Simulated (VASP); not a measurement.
# B3W (Pm-3n) in VASP: a series of runs

Runs on B3W. Level: PBE. Tasks: single point, relaxation of cell and atoms.

Everything below comes from runs of VASP 6.6.1. Logs are shortened: lines on timing, memory, paths and dates and some standing lists are left out, and cuts for length are marked.

### Step 1. The cell of the first run

The structure is cubic, space group Pm-3n (No. 223). The conventional cell has a = 4.188 Å, b = 4.188 Å, c = 4.188 Å, α = 90.00°, β = 90.00°, γ = 90.00°. B (site symmetry -4m2) has 10 B at 2.09 to 2.56 Å and 4 W at 2.34 Å within 2.8 Å. Within 3.1 Å of W (site symmetry m-3) lie 12 B at 2.34 Å.

### Step 2. Single point, PBE

INCAR

```
SYSTEM = B3W
PREC     = Accurate       ! precision mode
ENCUT    = 500            ! plane-wave cutoff, eV
EDIFF    = 1E-6           ! SCF threshold, eV
ISMEAR   = 0              ! smearing method
SIGMA    = 0.1            ! smearing width, eV
LREAL    = .FALSE.        ! projectors in reciprocal space
LASPH    = .TRUE.         ! aspherical terms in the spheres
NELM     = 120            ! most SCF steps
ALGO     = Normal         ! electronic algorithm
ISIF     = 2              ! what is computed and relaxed
LWAVE    = .FALSE.        ! write WAVECAR
LCHARG   = .FALSE.        ! write CHGCAR
GGA      = PE             ! functional
NBANDS   = 33             ! bands
GGA_COMPAT= .FALSE.
```

KPOINTS

```
Automatic mesh
0
G
  4 4 4
  0 0 0
```

POSCAR

```
B3W
1.0
    4.1879746067      0.0000000000      0.0000000000
    0.0000000000      4.1879746067      0.0000000000
    0.0000000000      0.0000000000      4.1879746067
B W
6 2
Direct
    0.0000000000      0.5000000000      0.2500000000
    0.0000000000      0.5000000000      0.7500000000
    0.2500000000      0.0000000000      0.5000000000
    0.7500000000      0.0000000000      0.5000000000
    0.5000000000      0.7500000000      0.0000000000
    0.5000000000      0.2500000000      0.0000000000
    0.0000000000      0.0000000000      0.0000000000
    0.5000000000      0.5000000000      0.5000000000
```

Potentials or basis: VASP PAW PBE potentials, release 64 (B, W_sv).

Command:

```
$ cat potpaw_PBE.64/B/POTCAR potpaw_PBE.64/W_sv/POTCAR > POTCAR
$ mpirun -np 1 vasp_std > vasp.out
```

OUTCAR:

```text
SYSTEM = B3W
   PREC = Accurate
   ENCUT = 500
   EDIFF = 1E-6
   ISMEAR = 0
   LREAL = .FALSE.
   LASPH = .TRUE.
   NELM = 120
   ISIF = 2
   GGA = PE

 ion  position               nearest neighbor table
   1  0.000  0.500  0.250-   2 2.09   2 2.09   8 2.34   7 2.34   7 2.34   8 2.34
   2  0.000  0.500  0.750-   1 2.09   1 2.09   8 2.34   7 2.34   7 2.34   8 2.34
   3  0.250  0.000  0.500-   4 2.09   4 2.09   8 2.34   7 2.34   8 2.34   7 2.34
   4  0.750  0.000  0.500-   3 2.09   3 2.09   8 2.34   7 2.34   8 2.34   7 2.34
   5  0.500  0.750  0.000-   6 2.09   6 2.09   8 2.34   8 2.34   7 2.34   7 2.34
   6  0.500  0.250  0.000-   5 2.09   5 2.09   8 2.34   8 2.34   7 2.34   7 2.34
   7  0.000  0.000  0.000-   1 2.34   2 2.34   3 2.34   4 2.34   5 2.34   6 2.34   3 2.34   4 2.34
                             1 2.34   2 2.34   5 2.34   6 2.34
   8  0.500  0.500  0.500-   1 2.34   2 2.34   3 2.34   4 2.34   5 2.34   6 2.34   5 2.34   6 2.34
                             3 2.34   4 2.34   1 2.34   2 2.34

  LATTYP: Found a simple cubic cell.
 ALAT       =     4.1879746067

  Lattice vectors:

 A1 = (   4.1879746067,   0.0000000000,   0.0000000000)
 A2 = (   0.0000000000,   4.1879746067,   0.0000000000)
 A3 = (   0.0000000000,   0.0000000000,   4.1879746067)

Analysis of symmetry for initial positions (statically):
=====================================================================
 Subroutine PRICEL returns:
 Original cell was already a primitive cell.

 Routine SETGRP: Setting up the symmetry group for a
 simple cubic supercell.

 Subroutine GETGRP returns: Found 48 space group operations
 (whereof 24 operations were pure point group operations)
 out of a pool of 48 trial point group operations.

The static configuration has the point symmetry T_h .
 The point group associated with its full space group is O_h .

Analysis of symmetry for dynamics (positions and initial velocities):
=====================================================================
 Subroutine PRICEL returns:
 Original cell was already a primitive cell.

 Routine SETGRP: Setting up the symmetry group for a
 simple cubic supercell.

 Subroutine GETGRP returns: Found 48 space group operations
 (whereof 24 operations were pure point group operations)
 out of a pool of 48 trial point group operations.

The dynamic configuration has the point symmetry T_h .
 The point group associated with its full space group is O_h .

 Subroutine INISYM returns: Found 48 space group operations
 (whereof 24 operations are pure point group operations),
 and found     1 'primitive' translations
[... 98 lines left out ...]
   ISIF   =      2    stress and relaxation
   ISYM   =      2    0-nonsym 1-usesym 2-fastsym
   POTIM  = 0.5000    time-step for ionic-motion
   TEBEG  =    0.0;   TEEND  =   0.0 temperature during run
   PSTRESS=    0.0 pullay stress
   NELECT =      46.0000    total number of electrons
   NUPDOWN=      -1.0000    fix difference up-down
   EMIN   =  10.00;   EMAX   =-10.00  energy-range for DOS
   EFERMI =   0.00;   METHOD = LEGACY
   ISMEAR =     0;   SIGMA  =   0.10  broadening in eV -4-tet -1-fermi 0-gaus
   EFERMI_NEDOS =   21; number of points for ismear=-14 and -15
   IALGO  =     38    algorithm
   IMIX   =      4    mixing-type and parameters
     AMIX     =   0.40;   BMIX     =  1.00
     AMIX_MAG =   1.60;   BMIX_MAG =  1.00
  volume/ion in A,a.u.               =       9.18        61.96
  Fermi-wavevector in a.u.,A,eV,Ry     =   1.400630  2.646807 26.691422  1.961764
  Thomas-Fermi vector in A             =   2.523571
   LORBIT       =      0    0 simple, 1 ext, 2 COOP (PROOUT), +10 PAW based schemes
   GGA     = PE    functional components
   LHFCALC =     F    Hartree Fock is set to
   AEXX    =    0.0000 exact exchange contribution
   IVDW    =     0    specifies the selected vdW correction
   LEPSILON=     F    determine dielectric tensor
   LRPA    =     F    only Hartree local field effects (RPA)
 non-spin polarized calculation
 Gauss-broadening in eV      SIGMA  =   0.10
  energy-cutoff  :      500.00
  volume of cell :       73.45
 maximum number of plane-waves:      1888
 NGX is ok and might be reduce to    32

 number of electron      46.0000008 magnetization

 Free energy of the ion-electron system (eV)
  ---------------------------------------------------
  ext. energy  EPLUGINS =         0.00000000
  ---------------------------------------------------
  free energy    TOTEN  =       -58.90165056 eV

  energy without entropy =      -58.85145077  energy(sigma->0) =      -58.87655067

 E-fermi :   9.2390     XC(G=0): -12.8505

 val. band max:        9.2356468954   @ k =   0.5000   0.5000   0.0000
 cond. band min:       9.2464924583   @ k =   0.5000   0.2500   0.0000
 fundamental gap:      0.0108455629
 Fermi energy:         9.2390170400

 k-point     1 :       0.0000    0.0000    0.0000
  band No.  band energies     occupation
      1     -64.5890      2.00000
      2     -64.5836      2.00000
      3     -28.9632      2.00000
      4     -28.9632      2.00000
      5     -28.9632      2.00000
      6     -28.8878      2.00000
[... 349 lines left out ...]
     32      12.7105      0.00000
     33      16.4501      0.00000

------------------------ aborting loop because EDIFF is reached ----------------------------------------

  FORCE on cell =-STRESS in cart. coord.  units (eV):
  Direction    XX          YY          ZZ          XY          YZ          ZX
  --------------------------------------------------------------------------------------
  -------------------------------------------------------------------------------------
  Total       -1.7304117     -1.7304117     -1.7304117      0.0000000     -0.0000000      0.0000000
  in kB      -37.7439984    -37.7439984    -37.7439984      0.0000000     -0.0000000      0.0000000
  external PRESSURE =     -37.7439984 kB  Pullay stress =       0.0000000 kB

 VOLUME and BASIS-vectors are now :
 -----------------------------------------------------------------------------
  energy-cutoff  :      500.00
  volume of cell :       73.45
      direct lattice vectors                 reciprocal lattice vectors
     4.187974607  0.000000000  0.000000000     0.238778907  0.000000000  0.000000000
     0.000000000  4.187974607  0.000000000     0.000000000  0.238778907  0.000000000
     0.000000000  0.000000000  4.187974607     0.000000000  0.000000000  0.238778907

 POSITION                                       TOTAL-FORCE (eV/Angst)
 -----------------------------------------------------------------------------------
      0.00000      2.09399      1.04699        -0.000000     -0.000000     -0.000000
      0.00000      2.09399      3.14098         0.000000     -0.000000     -0.000000
      1.04699      0.00000      2.09399        -0.000000      0.000000      0.000000
      3.14098      0.00000      2.09399         0.000000     -0.000000     -0.000000
      2.09399      3.14098      0.00000         0.000000     -0.000000      0.000000
      2.09399      1.04699      0.00000        -0.000000      0.000000     -0.000000
      0.00000      0.00000      0.00000        -0.000000     -0.000000     -0.000000
      2.09399      2.09399      2.09399        -0.000000     -0.000000     -0.000000
 -----------------------------------------------------------------------------------
    total drift:                                0.000000      0.000000     -0.000000

  FREE ENERGIE OF THE ION-ELECTRON SYSTEM (eV)
  ---------------------------------------------------
  free  energy   TOTEN  =       -58.9016505601 eV

  energy  without entropy=      -58.8514507709  energy(sigma->0) =      -58.87655067
```

stdout:

```text
POSCAR found type information on POSCAR B W
 POSCAR found :  2 types and       8 ions
 scaLAPACK will be used
 LDA part: xc-table for (Slater+PW92), standard interpolation
 POSCAR, INCAR and KPOINTS ok, starting setup
 FFT: planning ... GRIDC
 FFT: planning ... GRID_SOFT
 FFT: planning ... GRID
 WAVECAR not read
 entering main loop
```

Wall time 40 s (1 thread of Intel Xeon 8481C, shared host); peak memory 0.18 GiB.

What came out:

```yaml
Free_energy: -58.9017 eV
Pressure: -3.8 GPa
Band_gap_on_the_k_mesh: zero (bands 23 and 24 overlap by 1.55 eV)
```

Caveat: the k points lie up to 0.38 Å⁻¹ apart, too coarse for converged energies and pressures of a metal; spin-orbit coupling is left out, which moves the levels of the heavy elements.

### Step 3. Relaxation of cell and atoms, PBE

INCAR

```
SYSTEM = B3W
PREC     = Accurate       ! precision mode
ENCUT    = 500            ! plane-wave cutoff, eV
EDIFF    = 1E-7           ! SCF threshold, eV
ISMEAR   = 0              ! smearing method
SIGMA    = 0.1            ! smearing width, eV
LREAL    = .FALSE.        ! projectors in reciprocal space
LASPH    = .TRUE.         ! aspherical terms in the spheres
NELM     = 120            ! most SCF steps
ALGO     = Normal         ! electronic algorithm
ISIF     = 3              ! what is computed and relaxed
LWAVE    = .FALSE.        ! write WAVECAR
LCHARG   = .FALSE.        ! write CHGCAR
GGA      = PE             ! functional
IBRION   = 2              ! ionic algorithm
NSW      = 90             ! ionic steps
EDIFFG   = -0.04          ! ionic threshold
GGA_COMPAT= .FALSE.      
NELMIN   = 4
```

KPOINTS is that of step 2.

POSCAR is that of step 2.

Potentials or basis: VASP PAW PBE potentials, release 64 (B, W_sv).

Command:

```
$ cat potpaw_PBE.64/B/POTCAR potpaw_PBE.64/W_sv/POTCAR > POTCAR
$ mpirun -np 1 vasp_std > vasp.out
```

Wall time 48 s (1 thread of Intel Xeon (Emerald Rapids), shared host); peak memory 0.19 GiB.

It converged, with:

* Free energy: -58.9143 eV
* Relaxed volume: 9.05 Å³/atom
* Relaxed cell: a = 4.168 Å, b = 4.168 Å, c = 4.168 Å, α = 90.00°, β = 90.00°, γ = 90.00°
* Space group after relaxing (to 0.1 Å): Pm-3n (No. 223)
* Energy gained by relaxing: 1.6 meV/atom
* Ionic steps: 3
* Pressure after relaxing: 0.0 GPa
* Band gap on the k mesh: zero (bands 23 and 24 overlap by 1.57 eV)

The path:
```
step  energy change (eV)  largest force (eV/Å)  pressure (GPa)  volume (Å³)
   1              0.0000                0.0000           -3.78        73.45
   2              0.0048                0.0000            4.69        71.18
   3             -0.0127                0.0000           -0.01        72.39
```

Final structure:
```xyz
8
Lattice="4.1678 0.0000 0.0000 0.0000 4.1678 0.0000 0.0000 0.0000 4.1678" Properties=species:S:1:pos:R:3 pbc="T T T"
B     0.0000    2.0839    1.0419
B     0.0000    2.0839    3.1258
B     1.0419    0.0000    2.0839
B     3.1258    0.0000    2.0839
B     2.0839    3.1258    0.0000
B     2.0839    1.0419    0.0000
W     0.0000    0.0000    0.0000
W     2.0839    2.0839    2.0839
```

Levels at points of the mesh, in eV from the Fermi level:
| k point | band 19 | band 20 | band 21 | band 22 | band 23 | band 24 | band 25 | band 26 | band 27 | band 28 |
| --- | --- | --- | --- | --- | --- | --- | --- | --- | --- | --- |
| (0.00, 0.00, 0.00) | -4.53 | -4.03 | -0.87 | -0.87 | -0.87 | 0.10 | 0.10 | 0.10 | 2.95 | 2.95 |
| (0.50, 0.00, 0.00) | -3.03 | -3.03 | -2.72 | -2.72 | 1.38 | 1.38 | 1.46 | 1.46 | 3.99 | 3.99 |
| (0.50, 0.50, 0.00) | -2.46 | -2.46 | -1.70 | -1.70 | 0.00 | 0.00 | 0.16 | 0.78 | 2.15 | 3.42 |
| (0.50, 0.50, 0.50) | -2.28 | -2.28 | -0.11 | -0.11 | -0.11 | -0.11 | -0.11 | -0.11 | 3.51 | 3.51 |

Caveat: the k points lie up to 0.38 Å⁻¹ apart in the final cell, too coarse for converged energies and pressures of a metal; spin-orbit coupling is left out, which moves the levels of the heavy elements.
